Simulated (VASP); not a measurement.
Write the native input for VASP 6.6.1 that does the following.

```
Task                   : single point
Functional             : PBE
Potentials or basis    : VASP PAW PBE potentials, release 64 (Hf_pv, Pd, Se, Br, O)
Cutoff                 : 520 eV
k mesh                 : 4 × 4 × 2
Occupations            : fermi-dirac, width 0.05 eV
Spin                   : no spin polarisation
Dipole correction      : no
Further INCAR settings : ALGO = Normal; EDIFF = 1e-06; NBANDS = 53
```

The structure of Hf2Pd2Se2Br2O3 lies in POSCAR:

```
Hf2Pd2Se2Br2O3
1.0
    5.8719400482      0.0000000000      0.0000000000
   -2.9359649260      5.0852475789      0.0000000000
    0.0000000000      0.0000000000      8.6926785292
Hf Pd Se Br O
2 2 2 2 3
Direct
    0.3333300000      0.6666700000      0.5420100000
    0.6666700000      0.3333300000      0.5420100000
    0.3333300000      0.6666700000      0.1288000000
    0.6666700000      0.3333300000      0.1288000000
    0.3333300000      0.6666700000      0.8557200000
    0.6666700000      0.3333300000      0.8557200000
    0.0000000000      0.0000000000      0.1389500000
    0.0000000000      0.0000000000      0.6538400000
    0.5000000000      0.0000000000      0.4296300000
    0.0000000000      0.5000000000      0.4296300000
    0.5000000000      0.5000000000      0.4296300000
```

The input as run:

INCAR

```
SYSTEM = Hf2Pd2Se2Br2O3
PREC = Accurate ; ENCUT = 520
EDIFF = 1E-6 ; ISMEAR = -1
SIGMA = 0.05 ; LREAL = .FALSE.
LASPH = .TRUE. ; NELM = 80
ALGO = Normal ; ISIF = 2
LWAVE = .FALSE. ; LCHARG = .FALSE.
GGA = PE ; NBANDS = 53
```

KPOINTS

```
regular mesh
0
G
  4 4 2
  0 0 0
```

Potentials or basis: VASP PAW PBE potentials, release 64 (Hf_pv, Pd, Se, Br, O).

Command:

```bash
$ cat potpaw_PBE.64/Hf_pv/POTCAR potpaw_PBE.64/Pd/POTCAR potpaw_PBE.64/Se/POTCAR potpaw_PBE.64/Br/POTCAR potpaw_PBE.64/O/POTCAR > POTCAR
$ mpirun -np 1 vasp_std > vasp.out
```

It gave:

The pressure is -4.4 GPa. The largest force is 1.337 eV/Å and the band gap on the k mesh is zero (bands 42 and 43 overlap by 0.06 eV).

Caveat: the k points lie up to 0.36 Å⁻¹ apart; spin-orbit coupling is left out, which moves the levels of the heavy elements; forces of over 1 eV/Å act on the atoms, so gaps and moduli don't describe the material at rest.

It took 2.6 min on 1 thread of Intel(R) Xeon(R) 6975P-C (Granite Rapids), on a shared host, peak memory 0.54 GiB.
